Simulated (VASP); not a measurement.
# BaTiO3 (P1) in VASP: single point with LDA+U

Aim: the single point of BaTiO3 with LDA+U.

Program: VASP 6.6.1. These are calculated values, not measurements. Logs are shortened: lines on timing, memory, paths and dates and some standing lists are left out, and cuts for length are marked.

## (1) The cell of the first run

The typed cell holds 10 atoms: a = 6.106 Å, b = 5.370 Å, c = 6.060 Å, α = 78.35°, β = 124.86°, γ = 127.36°.

## (2) Single point, LDA+U

Contents of INCAR:

```
ALGO = Normal
EDIFF = 1E-6
ENCUT = 600
GGA_COMPAT = False
ISIF = 2
ISMEAR = -1
KPAR = 4
LASPH = True
LCHARG = True
LDAU = True
LDAUJ = 0 0 0
LDAUL = -1 2 -1
LDAUPRINT = 1
LDAUTYPE = 2
LDAUU = 0 1 0
LMAXMIX = 4
LREAL = False
LVHAR = True
LWAVE = False
NBANDS = 51
NELM = 200
PREC = Accurate
SIGMA = 0.05
```

Contents of KPOINTS:

```
k-points
0
Gamma
  7 7 6
```

Contents of POSCAR:

```
BaTiO3
1.0
    4.5338760500     -2.9379638800     -2.8444881300
   -4.1791542400     -2.1732400700      2.5787236500
   -4.6762392700      2.6713797400     -2.7780311600
Ba Ti O
2 2 6
Direct
    0.9929438400      0.4986419800      0.4991208400
    0.9981196900      0.9966392300      0.0001370000
    0.4952686900      0.2509026300      0.7392901800
    0.4933295800      0.7515767200      0.2408135500
    0.5108239000      0.5021635500      0.0106287500
    0.5104097200      0.0023124000      0.5087025000
    0.4954844800      0.4957351500      0.4991277600
    0.4955713100      0.9926633600      0.9992015800
    0.0111918500      0.0068669100      0.5088670800
    0.0044169400      0.5024980700      0.0016707600
```

Potentials or basis: VASP PAW LDA potentials, release 64 (Ba_sv, Ti_sv, O).

Command:

```bash
$ cat potpaw_LDA.64/Ba_sv/POTCAR potpaw_LDA.64/Ti_sv/POTCAR potpaw_LDA.64/O/POTCAR > POTCAR
$ mpirun -np 4 vasp_std > vasp.out
```

OUTCAR:

```text
EDIFF = 1E-6
   ENCUT = 600
   ISIF = 2
   ISMEAR = -1
   LASPH = True
   LREAL = False
   NELM = 200
   PREC = Accurate

 ion  position               nearest neighbor table
   1  0.993  0.499  0.499-   6 2.53   6 2.60   9 2.67   9 2.70   5 2.74   5 2.89   8 2.89   8 2.93
                            10 3.01   7 3.03  10 3.05   7 3.08   4 3.17   3 3.17   4 3.51   3 3.52
   2  0.998  0.997  0.000-   5 2.54   5 2.59  10 2.68  10 2.70   6 2.77   6 2.86   7 2.91   7 2.92
                             9 3.01   9 3.05   8 3.05   8 3.05   3 3.17   4 3.19   4 3.47   3 3.53
   3  0.495  0.251  0.739-   7 1.75   8 1.88   9 1.93  10 2.03   6 2.19   5 2.26   2 3.17   1 3.17
                             1 3.52   2 3.53   1 3.53   2 3.61   2 3.63   1 3.71
   4  0.493  0.752  0.241-   8 1.75   7 1.86  10 1.95   9 2.07   5 2.20   6 2.23   1 3.17   2 3.19
                             2 3.47   1 3.51   2 3.58   1 3.62   1 3.63   2 3.70
   5  0.511  0.502  0.011-   4 2.20   3 2.26   2 2.54   2 2.59   1 2.74   1 2.89
   6  0.510  0.002  0.509-   3 2.19   4 2.23   1 2.53   1 2.60   2 2.77   2 2.86
   7  0.495  0.496  0.499-   3 1.75   4 1.86   2 2.91   2 2.92   1 3.03   1 3.08
   8  0.496  0.993  0.999-   4 1.75   3 1.88   1 2.89   1 2.93   2 3.05   2 3.05
   9  0.011  0.007  0.509-   3 1.93   4 2.07   1 2.67   1 2.70   2 3.01   2 3.05
  10  0.004  0.502  0.002-   4 1.95   3 2.03   2 2.68   2 2.70   1 3.01   1 3.05

  LATTYP: Found a triclinic cell.
 ALAT       =     5.3701134277
 B/A-ratio  =     1.7388149973
 C/A-ratio  =     2.6913073756
 COS(alpha) =     0.0029780057
 COS(beta)  =     0.5149588606
 COS(gamma) =     0.8408304943

  Lattice vectors:

 A1 = (   4.1791542400,   2.1732400700,  -2.5787236500)
 A2 = (   4.0367910200,   1.9066559300,  -8.2012429400)
 A3 = (   8.2883131100,   9.9908523700,   6.3533557600)

Analysis of symmetry for initial positions (statically):
=====================================================================
 Subroutine PRICEL returns:
 Original cell was already a primitive cell.

 Routine SETGRP: Setting up the symmetry group for a
 triclinic supercell.

 Subroutine GETGRP returns: Found  1 space group operations
 (whereof  1 operations were pure point group operations)
 out of a pool of  2 trial point group operations.

The static configuration has the point symmetry C_1 .

Analysis of symmetry for dynamics (positions and initial velocities):
=====================================================================
 Subroutine PRICEL returns:
 Original cell was already a primitive cell.

 Routine SETGRP: Setting up the symmetry group for a
 triclinic supercell.

 Subroutine GETGRP returns: Found  1 space group operations
 (whereof  1 operations were pure point group operations)
 out of a pool of  2 trial point group operations.

The dynamic configuration has the point symmetry C_1 .

 Subroutine INISYM returns: Found  1 space group operations
 (whereof  1 operations are pure point group operations),
 and found     1 'primitive' translations

----------------------------------------------------------------------------------------

                                     Primitive cell

  volume of cell :     126.3406

  direct lattice vectors                    reciprocal lattice vectors
     4.533876050 -2.937963880 -2.844488130    -0.006739094 -0.187339154 -0.168803148
    -4.179154240 -2.173240070  2.578723650    -0.124745787 -0.204975652  0.012877229
    -4.676239270  2.671379740 -2.778031160    -0.108895697  0.001550896 -0.175172490

  length of vectors
     6.105634817  5.370113428  6.059780570     0.252261524  0.240296384  0.206267009
[... 154 lines left out ...]
  0.0066  0.3032 -0.0208 -0.0134  0.0224
 -0.0045 -0.0208  0.1751  0.0026 -0.0322
 -0.0139 -0.0134  0.0026  0.1240 -0.0028
  0.0050  0.0224 -0.0322 -0.0028  0.1935

 occupancies and eigenvectors

  o =  0.1107  v = -0.6786 -0.0320 -0.0186 -0.7334  0.0181  0.0000  0.0000  0.0000  0.0000  0.0000      0.0000  0.0000  0.0000  0.0000  0.0000  0.0000  0.0000  0.0000  0.0000  0.0000
  o =  0.1107  v =  0.0000  0.0000  0.0000  0.0000  0.0000 -0.6786 -0.0320 -0.0186 -0.7334  0.0181      0.0000  0.0000  0.0000  0.0000  0.0000  0.0000  0.0000  0.0000  0.0000  0.0000
  o =  0.1372  v =  0.7305 -0.0710  0.0656 -0.6753 -0.0332  0.0000  0.0000  0.0000  0.0000  0.0000      0.0000  0.0000  0.0000  0.0000  0.0000  0.0000  0.0000  0.0000  0.0000  0.0000
  o =  0.1372  v =  0.0000  0.0000  0.0000  0.0000  0.0000  0.7305 -0.0710  0.0656 -0.6753 -0.0332      0.0000  0.0000  0.0000  0.0000  0.0000  0.0000  0.0000  0.0000  0.0000  0.0000
  o =  0.1507  v =  0.0263 -0.0249 -0.8022 -0.0176 -0.5957  0.0000  0.0000  0.0000  0.0000  0.0000      0.0000  0.0000  0.0000  0.0000  0.0000  0.0000  0.0000  0.0000  0.0000  0.0000
  o =  0.1507  v =  0.0000  0.0000  0.0000  0.0000  0.0000  0.0263 -0.0249 -0.8022 -0.0176 -0.5957      0.0000  0.0000  0.0000  0.0000  0.0000  0.0000  0.0000  0.0000  0.0000  0.0000
  o =  0.2083  v =  0.0529 -0.3080 -0.5590 -0.0024  0.7680  0.0000  0.0000  0.0000  0.0000  0.0000      0.0000  0.0000  0.0000  0.0000  0.0000  0.0000  0.0000  0.0000  0.0000  0.0000
  o =  0.2083  v =  0.0000  0.0000  0.0000  0.0000  0.0000  0.0529 -0.3080 -0.5590 -0.0024  0.7680      0.0000  0.0000  0.0000  0.0000  0.0000  0.0000  0.0000  0.0000  0.0000  0.0000
  o =  0.3144  v =  0.0000  0.0000  0.0000  0.0000  0.0000 -0.0497 -0.9479  0.1984  0.0766 -0.2320      0.0000  0.0000  0.0000  0.0000  0.0000  0.0000  0.0000  0.0000  0.0000  0.0000
  o =  0.3144  v = -0.0497 -0.9479  0.1984  0.0766 -0.2320  0.0000  0.0000  0.0000  0.0000  0.0000      0.0000  0.0000  0.0000  0.0000  0.0000  0.0000  0.0000  0.0000  0.0000  0.0000

atom =   4  type =  2  l = 2

 onsite density matrix

spin component  1

  0.1248  0.0096 -0.0044 -0.0178  0.0052
  0.0096  0.3009 -0.0236 -0.0141  0.0267
 -0.0044 -0.0236  0.1762  0.0040 -0.0316
 -0.0178 -0.0141  0.0040  0.1246 -0.0045
  0.0052  0.0267 -0.0316 -0.0045  0.1943

spin component  2

  0.1248  0.0096 -0.0044 -0.0178  0.0052
  0.0096  0.3009 -0.0236 -0.0141  0.0267
 -0.0044 -0.0236  0.1762  0.0040 -0.0316
 -0.0178 -0.0141  0.0040  0.1246 -0.0045
  0.0052  0.0267 -0.0316 -0.0045  0.1943

 occupancies and eigenvectors

  o =  0.1068  v = -0.7007 -0.0194 -0.0061 -0.7131  0.0089  0.0000  0.0000  0.0000  0.0000  0.0000      0.0000  0.0000  0.0000  0.0000  0.0000  0.0000  0.0000  0.0000  0.0000  0.0000
  o =  0.1068  v =  0.0000  0.0000  0.0000  0.0000  0.0000 -0.7007 -0.0194 -0.0061 -0.7131  0.0089      0.0000  0.0000  0.0000  0.0000  0.0000  0.0000  0.0000  0.0000  0.0000  0.0000
  o =  0.1404  v =  0.7089 -0.0862  0.0694 -0.6953 -0.0427  0.0000  0.0000  0.0000  0.0000  0.0000      0.0000  0.0000  0.0000  0.0000  0.0000  0.0000  0.0000  0.0000  0.0000  0.0000
  o =  0.1404  v =  0.0000  0.0000  0.0000  0.0000  0.0000  0.7089 -0.0862  0.0694 -0.6953 -0.0427      0.0000  0.0000  0.0000  0.0000  0.0000  0.0000  0.0000  0.0000  0.0000  0.0000
  o =  0.1523  v =  0.0204 -0.0240 -0.8037 -0.0200 -0.5938  0.0000  0.0000  0.0000  0.0000  0.0000      0.0000  0.0000  0.0000  0.0000  0.0000  0.0000  0.0000  0.0000  0.0000  0.0000
  o =  0.1523  v =  0.0000  0.0000  0.0000  0.0000  0.0000  0.0204 -0.0240 -0.8037 -0.0200 -0.5938      0.0000  0.0000  0.0000  0.0000  0.0000  0.0000  0.0000  0.0000  0.0000  0.0000
  o =  0.2052  v =  0.0405 -0.3526 -0.5477 -0.0161  0.7575  0.0000  0.0000  0.0000  0.0000  0.0000      0.0000  0.0000  0.0000  0.0000  0.0000  0.0000  0.0000  0.0000  0.0000  0.0000
  o =  0.2052  v =  0.0000  0.0000  0.0000  0.0000  0.0000  0.0405 -0.3526 -0.5477 -0.0161  0.7575      0.0000  0.0000  0.0000  0.0000  0.0000  0.0000  0.0000  0.0000  0.0000  0.0000
  o =  0.3162  v =  0.0000  0.0000  0.0000  0.0000  0.0000 -0.0669 -0.9313  0.2218  0.0858 -0.2677      0.0000  0.0000  0.0000  0.0000  0.0000  0.0000  0.0000  0.0000  0.0000  0.0000
  o =  0.3162  v = -0.0669 -0.9313  0.2218  0.0858 -0.2677  0.0000  0.0000  0.0000  0.0000  0.0000      0.0000  0.0000  0.0000  0.0000  0.0000  0.0000  0.0000  0.0000  0.0000  0.0000

 number of electron      80.0000001 magnetization

 Free energy of the ion-electron system (eV)
  ---------------------------------------------------
  ext. energy  EPLUGINS =         0.00000000
  ---------------------------------------------------
  free energy    TOTEN  =       -83.70427180 eV

  energy without entropy =      -83.70427050  energy(sigma->0) =      -83.70427115

 E-fermi :   4.6901     XC(G=0): -11.7841

 val. band max:        4.1890286038   @ k =   0.0000   0.0000   0.0000
 cond. band min:       5.1298984731   @ k =   0.0000   0.0000   0.0000
 fundamental gap:      0.9408698692
 Fermi energy:         4.6901094906

 k-point     1 :       0.0000    0.0000    0.0000
  band No.  band energies     occupation
      1     -52.3187      2.00000
      2     -52.3010      2.00000
      3     -29.2614      2.00000
      4     -29.1035      2.00000
      5     -28.9795      2.00000
      6     -28.9415      2.00000
[... 1285 lines left out ...]
     50       9.7776      0.00000
     51      11.0071      0.00000

 [... further k-points ...]

------------------------ aborting loop because EDIFF is reached ----------------------------------------

  FORCE on cell =-STRESS in cart. coord.  units (eV):
  Direction    XX          YY          ZZ          XY          YZ          ZX
  --------------------------------------------------------------------------------------
  -------------------------------------------------------------------------------------
  Total      -10.7514479     23.0407483      3.1850361     10.2212826    -11.8802430     -3.7007411
  in kB     -136.3435029    292.1891422     40.3907435    129.6202602   -150.6582153    -46.9306097
  external PRESSURE =      65.4121276 kB  Pullay stress =       0.0000000 kB

 VOLUME and BASIS-vectors are now :
 -----------------------------------------------------------------------------
  energy-cutoff  :      600.00
  volume of cell :      126.34
      direct lattice vectors                 reciprocal lattice vectors
     4.533876050 -2.937963880 -2.844488130    -0.006739094 -0.187339154 -0.168803148
    -4.179154240 -2.173240070  2.578723650    -0.124745787 -0.204975652  0.012877229
    -4.676239270  2.671379740 -2.778031160    -0.108895697  0.001550896 -0.175172490

 POSITION                                       TOTAL-FORCE (eV/Angst)
 -----------------------------------------------------------------------------------
      0.08397     -2.66756     -2.92513         0.121408     -0.250913     -0.106051
      0.35960     -5.09801     -0.26946        -0.020553     -0.219481      0.118057
     -2.26017     -0.02543     -2.81555         0.094539      0.794402     -0.675228
     -2.03036     -2.43944     -0.13415         0.183213      0.645459     -0.612797
      0.16769     -2.56371     -0.18762        -0.252607      0.168606      0.128511
     -0.07434     -0.14565     -2.85908        -0.171954      0.250214      0.188698
     -2.15933     -1.19971     -1.51763         0.048324     -0.856491      0.436142
     -6.57414     -0.94402     -1.62566        -0.018210     -1.004822      0.556234
     -2.35754      1.31157     -1.42778         0.031198      0.305176      0.088312
     -2.08780     -1.10056      1.27860        -0.015358      0.167850     -0.121878
 -----------------------------------------------------------------------------------
    total drift:                               -0.000224      0.000082      0.000144

  FREE ENERGIE OF THE ION-ELECTRON SYSTEM (eV)
  ---------------------------------------------------
  free  energy   TOTEN  =       -83.7042718005 eV

  energy  without entropy=      -83.7042705008  energy(sigma->0) =      -83.70427115
```

Wall time 7 min (4 MPI ranks of Intel Xeon Platinum 8488C (Sapphire Rapids), shared host); peak memory 0.96 GiB.

Results:

| Item | Value |
| --- | --- |
| Free energy | -83.7043 eV |
| Pressure | 6.5 GPa |
| Largest force | 1.149 eV/Å |
| Band gap on the k mesh | 0.94 eV |

Forces on the atoms (eV/Å):
```
Ba   0.121 -0.251 -0.106
Ba  -0.021 -0.219  0.118
Ti   0.095  0.794 -0.675
Ti   0.183  0.645 -0.613
O   -0.253  0.169  0.129
O   -0.172  0.250  0.189
O    0.048 -0.856  0.436
O   -0.018 -1.005  0.556
O    0.031  0.305  0.088
O   -0.015  0.168 -0.122
```

Stress tensor (GPa, compression positive):
```
-13.63  12.96  -4.69
 12.96  29.22 -15.07
 -4.69 -15.07   4.04
```

Eigenvalues of the final occupation matrices:
```
    site  spin  trace               eigenvalues
site 3 d     1   0.92  0.11 0.14 0.15 0.21 0.31
site 3 d     2   0.92  0.11 0.14 0.15 0.21 0.31
site 4 d     1   0.92  0.11 0.14 0.15 0.21 0.32
site 4 d     2   0.92  0.11 0.14 0.15 0.21 0.32
```

Caveat: the stress differs along the axes, from -14 to 29 GPa; spin-orbit coupling is left out, which moves the levels of the heavy elements; forces of over 1 eV/Å act on the atoms, so gaps and moduli don't describe the material at rest.
